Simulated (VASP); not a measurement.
# AsH3 (Fm-3m) in VASP: further runs

Runs on AsH3. Level: PBE. Tasks: single point.

Everything below comes from runs of VASP 6.6.1. Logs are shortened: lines on timing, memory, paths and dates and some standing lists are left out, and cuts for length are marked.

### 1 The cell of the first run

Symmetry: Fm-3m, No. 225, cubic system. The conventional cell has a = 4.823 Å, b = 4.823 Å, c = 4.823 Å, α = 90.00°, β = 90.00°, γ = 90.00°. Within 2.8 Å of H (site symmetry m-3m) lie 8 H at 2.09 Å and 6 As at 2.41 Å. H (site symmetry -43m) has 10 H at 2.09 to 2.41 Å and 4 As at 2.09 Å within 2.8 Å. Within 2.8 Å of As (site symmetry m-3m) lie 14 H at 2.09 to 2.41 Å.

### 2 Single point, PBE

INCAR

```
SYSTEM = AsH3
  PREC = Accurate
  ENCUT = 500
  EDIFF = 1E-6
  ISMEAR = 0
  SIGMA = 0.1
  LREAL = .False.
  LASPH = .True.
  NELM = 120
  ALGO = Normal
  ISIF = 2
  LWAVE = .False.
  LCHARG = .False.
  GGA = PE
  NBANDS = 12
  GGA_COMPAT = .False.
```

KPOINTS

```
Automatic mesh
0
Gamma
  6 6 6
  0 0 0
```

POSCAR

```
AsH3
1.0
    0.0000000000      2.4114304036      2.4114304036
    2.4114304036      0.0000000000      2.4114304036
    2.4114304036      2.4114304036      0.0000000000
H As
3 1
Direct
    0.5000000000      0.5000000000      0.5000000000
    0.2500000000      0.2500000000      0.2500000000
    0.7500000000      0.7500000000      0.7500000000
    0.0000000000      0.0000000000      0.0000000000
```

Potentials or basis: VASP PAW PBE potentials, release 64 (H, As).

Run with:

```sh
cat potpaw_PBE.64/H/POTCAR potpaw_PBE.64/As/POTCAR > POTCAR
mpirun -np 1 vasp_std > vasp.out
```

OUTCAR:

```text
SYSTEM = AsH3
   PREC = Accurate
   ENCUT = 500
   EDIFF = 1E-6
   ISMEAR = 0
   LREAL = .False.
   LASPH = .True.
   NELM = 120
   ISIF = 2
   GGA = PE

 ion  position               nearest neighbor table
   1  0.500  0.500  0.500-
   2  0.250  0.250  0.250-
   3  0.750  0.750  0.750-
   4  0.000  0.000  0.000-

  LATTYP: Found a face centered cubic cell.
 ALAT       =     4.8228608072

  Lattice vectors:

 A1 = (   0.0000000000,   2.4114304036,   2.4114304036)
 A2 = (   2.4114304036,   0.0000000000,   2.4114304036)
 A3 = (   2.4114304036,   2.4114304036,   0.0000000000)

Analysis of symmetry for initial positions (statically):
=====================================================================
 Subroutine PRICEL returns:
 Original cell was already a primitive cell.

 Routine SETGRP: Setting up the symmetry group for a
 face centered cubic supercell.

 Subroutine GETGRP returns: Found 48 space group operations
 (whereof 48 operations were pure point group operations)
 out of a pool of 48 trial point group operations.

The static configuration has the point symmetry O_h .

Analysis of symmetry for dynamics (positions and initial velocities):
=====================================================================
 Subroutine PRICEL returns:
 Original cell was already a primitive cell.

 Routine SETGRP: Setting up the symmetry group for a
 face centered cubic supercell.

 Subroutine GETGRP returns: Found 48 space group operations
 (whereof 48 operations were pure point group operations)
 out of a pool of 48 trial point group operations.

The dynamic configuration has the point symmetry O_h .

 Subroutine INISYM returns: Found 48 space group operations
 (whereof 48 operations are pure point group operations),
 and found     1 'primitive' translations

----------------------------------------------------------------------------------------

                                     Primitive cell

  volume of cell :      28.0449

  direct lattice vectors                    reciprocal lattice vectors
     0.000000000  2.411430404  2.411430404    -0.207345814  0.207345814  0.207345814
     2.411430404  0.000000000  2.411430404     0.207345814 -0.207345814  0.207345814
     2.411430404  2.411430404  0.000000000     0.207345814  0.207345814 -0.207345814

  length of vectors
     3.410277581  3.410277581  3.410277581     0.359133485  0.359133485  0.359133485

  position of ions in fractional coordinates (direct lattice)
     0.500000000  0.500000000  0.500000000
     0.250000000  0.250000000  0.250000000
     0.750000000  0.750000000  0.750000000
     0.000000000  0.000000000  0.000000000

  ion indices of the primitive-cell ions
   primitive index   ion index
                 1           1
                 2           2
                 3           3
                 4           4

----------------------------------------------------------------------------------------

 KPOINTS: Automatic mesh

Automatic generation of k-mesh.
 Grid dimensions read from file:
 generate k-points for:    6    6    6

 Generating k-lattice:

  Cartesian coordinates                     Fractional coordinates (reciprocal lattice)
    -0.034557636  0.034557636  0.034557636     0.166666667  0.000000000  0.000000000
     0.034557636 -0.034557636  0.034557636     0.000000000  0.166666667  0.000000000
     0.034557636  0.034557636 -0.034557636     0.000000000  0.000000000  0.166666667

  Length of vectors
     0.059855581  0.059855581  0.059855581

  Shift w.r.t. Gamma in fractional coordinates (k-lattice)
     0.000000000  0.000000000  0.000000000

 Subroutine IBZKPT returns following result:
 ===========================================

 Found     16 irreducible k-points:

 Following reciprocal coordinates:
            Coordinates               Weight
  0.000000  0.000000  0.000000      1.000000
  0.166667  0.000000  0.000000      8.000000
  0.333333  0.000000  0.000000      8.000000
  0.500000  0.000000  0.000000      4.000000
  0.166667  0.166667  0.000000      6.000000
  0.333333  0.166667  0.000000     24.000000
[... 8 lines left out ...]
 -0.333333  0.333333  0.166667     24.000000
 -0.333333  0.500000  0.166667     12.000000
   k-points           NKPTS =     16   k-points in BZ     NKDIM =     16   number of bands    NBANDS=     12
   number of dos      NEDOS =    301   number of ions     NIONS =      4
   total plane-waves  NPLWV =  21952
   dimension x,y,z NGX =    28 NGY =   28 NGZ =   28
   dimension x,y,z NGXF=    56 NGYF=   56 NGZF=   56
   ions per type =               3   1
   NGX,Y,Z   is equivalent  to a cutoff of  13.65, 13.65, 13.65 a.u.
   NGXF,Y,Z  is equivalent  to a cutoff of  27.30, 27.30, 27.30 a.u.
 SYSTEM =  AsH3
   PREC   = accura    normal or accurate (medium, high low for compatibility)
   ISTART =      0    job   : 0-new  1-cont  2-samecut
   ICHARG =      2    charge: 1-file 2-atom 10-const
   ISPIN  =      1    spin polarized calculation?
   LNONCOLLINEAR =      F non collinear calculations
   LSORBIT =      F    spin-orbit coupling
   LASPH  =      T    aspherical Exc in radial PAW
   ENCUT  =  500.0 eV  36.75 Ry    6.06 a.u.   6.22  6.22  6.22*2*pi/ulx,y,z
   NELM   =    120;   NELMIN=  2; NELMDL= -5     # of ELM steps
   EDIFF  = 0.1E-05   stopping-criterion for ELM
   LREAL  =      F    real-space projection
   EDIFFG = 0.1E-04   stopping-criterion for IOM
   NSW    =      0    number of steps for IOM
   IBRION =     -1    ionic relax: 0-MD 1-quasi-New 2-CG
   NFREE  =      0    steps in history (QN), initial steepest desc. (CG)
   ISIF   =      2    stress and relaxation
   ISYM   =      2    0-nonsym 1-usesym 2-fastsym
   POTIM  = 0.5000    time-step for ionic-motion
   TEBEG  =    0.0;   TEEND  =   0.0 temperature during run
   PSTRESS=    0.0 pullay stress
   NELECT =       8.0000    total number of electrons
   NUPDOWN=      -1.0000    fix difference up-down
   EMIN   =  10.00;   EMAX   =-10.00  energy-range for DOS
   EFERMI =   0.00;   METHOD = LEGACY
   ISMEAR =     0;   SIGMA  =   0.10  broadening in eV -4-tet -1-fermi 0-gaus
   EFERMI_NEDOS =   21; number of points for ismear=-14 and -15
   IALGO  =     38    algorithm
   IMIX   =      4    mixing-type and parameters
     AMIX     =   0.40;   BMIX     =  1.00
     AMIX_MAG =   1.60;   BMIX_MAG =  1.00
  volume/ion in A,a.u.               =       7.01        47.31
  Fermi-wavevector in a.u.,A,eV,Ry     =   1.077672  2.036506 15.801504  1.161378
  Thomas-Fermi vector in A             =   2.213590
   LORBIT       =      0    0 simple, 1 ext, 2 COOP (PROOUT), +10 PAW based schemes
   GGA     = PE    functional components
   LHFCALC =     F    Hartree Fock is set to
   AEXX    =    0.0000 exact exchange contribution
   IVDW    =     0    specifies the selected vdW correction
   LEPSILON=     F    determine dielectric tensor
   LRPA    =     F    only Hartree local field effects (RPA)
 non-spin polarized calculation
 Gauss-broadening in eV      SIGMA  =   0.10
  energy-cutoff  :      500.00
  volume of cell :       28.04
 maximum number of plane-waves:       725
 NGX is ok and might be reduce to    28
   NGX = 13   NGY = 13   NGZ = 13

 number of electron       8.0000000 magnetization

 Free energy of the ion-electron system (eV)
  ---------------------------------------------------
  ext. energy  EPLUGINS =         0.00000000
  ---------------------------------------------------
  free energy    TOTEN  =       -10.75462630 eV

  energy without entropy =      -10.73581853  energy(sigma->0) =      -10.74522242

 E-fermi :   5.0651     XC(G=0): -10.8610

 val. band max:        5.0149102521   @ k =   0.3333   0.1667   0.0000
 cond. band min:       5.0928423816   @ k =   0.3333   0.1667   0.0000
 fundamental gap:      0.0779321295
 Fermi energy:         5.0651309814

 k-point     1 :       0.0000    0.0000    0.0000
  band No.  band energies     occupation
      1     -10.3083      2.00000
      2       5.4144      0.00000
      3       5.9603      0.00000
      4       7.0960      0.00000
      5       7.0960      0.00000
      6       7.0960      0.00000
      7      10.0964      0.00000
      8      13.2170      0.00000
      9      13.2170      0.00000
     10      13.2170      0.00000
     11      18.9326      0.00000
     12      18.9326      0.00000

 k-point     2 :       0.1667    0.0000    0.0000
  band No.  band energies     occupation
      1      -9.8094      2.00000
      2       2.5434      2.00000
      3       4.9087      1.97304
      4       6.7201      0.00000
      5       6.7201      0.00000
      6       7.9570      0.00000
      7      10.1507      0.00000
      8      13.8309      0.00000
      9      13.8309      0.00000
     10      16.4810      0.00000
     11      16.4810      0.00000
     12      16.5073      0.00000

 k-point     3 :       0.3333    0.0000    0.0000
  band No.  band energies     occupation
      1      -8.3684      2.00000
      2      -1.6160      2.00000
      3       4.5371      2.00000
      4       6.1735      0.00000
      5       6.1735      0.00000
      6       6.6401      0.00000
      7      12.4023      0.00000
      8      12.9570      0.00000
      9      12.9570      0.00000
     10      18.4504      0.00000
     11      18.4504      0.00000
     12      21.7789      0.00000
[... 166 lines left out ...]
 k-point    15 :      -0.3333    0.3333    0.1667
  band No.  band energies     occupation
      1      -5.7623      2.00000
      2      -2.7845      2.00000
      3      -0.4465      2.00000
      4       1.5566      2.00000
      5       7.0782      0.00000
      6       9.3513      0.00000
      7      11.2334      0.00000
      8      15.1982      0.00000
      9      18.8637      0.00000
     10      19.1886      0.00000
     11      21.9796      0.00000
     12      23.6614      0.00000

 k-point    16 :      -0.3333    0.5000    0.1667
  band No.  band energies     occupation
      1      -5.1904      2.00000
      2      -2.5905      2.00000
      3      -0.5338      2.00000
      4       0.2868      2.00000
      5       6.8852      0.00000
      6       7.4677      0.00000
      7      12.4234      0.00000
      8      16.0320      0.00000
      9      21.9278      0.00000
     10      22.4906      0.00000
     11      22.5811      0.00000
     12      23.5969      0.00000

------------------------ aborting loop because EDIFF is reached ----------------------------------------

  FORCE on cell =-STRESS in cart. coord.  units (eV):
  Direction    XX          YY          ZZ          XY          YZ          ZX
  --------------------------------------------------------------------------------------
  -------------------------------------------------------------------------------------
  Total       -0.0308330     -0.0308330     -0.0308330     -0.0000000      0.0000000     -0.0000000
  in kB       -1.7614595     -1.7614595     -1.7614595     -0.0000000      0.0000000     -0.0000000
  external PRESSURE =      -1.7614595 kB  Pullay stress =       0.0000000 kB

 VOLUME and BASIS-vectors are now :
 -----------------------------------------------------------------------------
  energy-cutoff  :      500.00
  volume of cell :       28.04
      direct lattice vectors                 reciprocal lattice vectors
     0.000000000  2.411430404  2.411430404    -0.207345814  0.207345814  0.207345814
     2.411430404  0.000000000  2.411430404     0.207345814 -0.207345814  0.207345814
     2.411430404  2.411430404  0.000000000     0.207345814  0.207345814 -0.207345814

 POSITION                                       TOTAL-FORCE (eV/Angst)
 -----------------------------------------------------------------------------------
      2.41143      2.41143      2.41143         0.000000      0.000000      0.000000
      1.20572      1.20572      1.20572        -0.000000     -0.000000     -0.000000
      3.61715      3.61715      3.61715        -0.000000      0.000000      0.000000
      0.00000      0.00000      0.00000         0.000000      0.000000      0.000000
 -----------------------------------------------------------------------------------
    total drift:                                0.000000     -0.000000      0.000000

  FREE ENERGIE OF THE ION-ELECTRON SYSTEM (eV)
  ---------------------------------------------------
  free  energy   TOTEN  =       -10.7546262966 eV

  energy  without entropy=      -10.7358185343  energy(sigma->0) =      -10.74522242
```

Run time: 18 s. Hardware: 1 thread of Intel Xeon 8481C, shared host; peak memory 0.15 GiB.

Results:

```
Free energy            : -10.7546 eV
Pressure               : -0.2 GPa
Band gap on the k mesh : zero (bands 4 and 5 overlap by 3.55 eV)
```

Levels at points of the mesh, in eV from the Fermi level:
```tsv
k point	band 1	band 2	band 3	band 4	band 5	band 6	band 7	band 8	band 9
(0.00, 0.00, 0.00)	-15.37	0.35	0.90	2.03	2.03	2.03	5.03	8.15	8.15
(0.50, 0.00, 0.00)	-11.92	-9.16	-0.43	0.69	0.90	0.90	7.28	7.28	9.03
(0.50, 0.50, 0.00)	-10.45	-8.35	-2.80	-2.63	-1.52	-1.52	10.07	15.93	17.18
```

Caveat: the k points lie up to 0.38 Å⁻¹ apart, too coarse for converged energies and pressures of a metal.

### 3 Single point, PBE

This run uses another cell than the first one, of 16.66 Å³/atom.

INCAR

```
SYSTEM = AsH3
PREC     = Accurate       ! precision mode
ENCUT    = 500            ! plane-wave cutoff, eV
EDIFF    = 1E-6           ! SCF threshold, eV
ISMEAR   = 0              ! smearing method
SIGMA    = 0.1            ! smearing width, eV
LREAL    = .False.        ! projectors in reciprocal space
LASPH    = .True.         ! aspherical terms in the spheres
NELM     = 120            ! most SCF steps
ALGO     = Normal         ! electronic algorithm
ISIF     = 2              ! what is computed and relaxed
LWAVE    = .False.        ! write WAVECAR
LCHARG   = .False.        ! write CHGCAR
GGA      = PE             ! functional
NBANDS   = 12             ! bands
GGA_COMPAT= .False.
```

KPOINTS is that of step 2.

POSCAR

```
AsH3
1.0
    0.0000000000      3.2179117063      3.2179117063
    3.2179117063      0.0000000000      3.2179117063
    3.2179117063      3.2179117063      0.0000000000
H As
3 1
Direct
    0.5000000000      0.5000000000      0.5000000000
    0.2500000000      0.2500000000      0.2500000000
    0.7500000000      0.7500000000      0.7500000000
    0.0000000000      0.0000000000      0.0000000000
```

Potentials or basis: VASP PAW PBE potentials, release 64 (H, As).

Run with:

```sh
cat potpaw_PBE.64/H/POTCAR potpaw_PBE.64/As/POTCAR > POTCAR
mpirun -np 1 vasp_std > vasp.out
```

Wall time 18 s (1 thread of Intel Xeon 8481C, shared host); peak memory 0.2 GiB.

Results (log left out):

```
Free energy            : -7.2174 eV
Pressure               : -14.3 GPa
Band gap on the k mesh : zero (bands 4 and 5 overlap by 0.84 eV)
```

Levels at points of the mesh, in eV from the Fermi level:
```
           k point  band 1  band 2  band 3  band 4  band 5  band 6  band 7  band 8
(0.00, 0.00, 0.00)  -10.45   -2.03    0.31    0.37    0.37    0.37    1.50    7.49
(0.50, 0.00, 0.00)   -9.96   -3.84   -0.87    0.11    0.11    0.35    3.08    7.05
(0.50, 0.50, 0.00)   -9.81   -3.50   -1.06   -0.80   -0.47   -0.47    3.47    9.31
```

Caveat: the cell stands under tension; the nearest neighbours stand farther apart than a usual bond.

The gap in the log of VASP goes by the Fermi energy; the results here count the filled bands.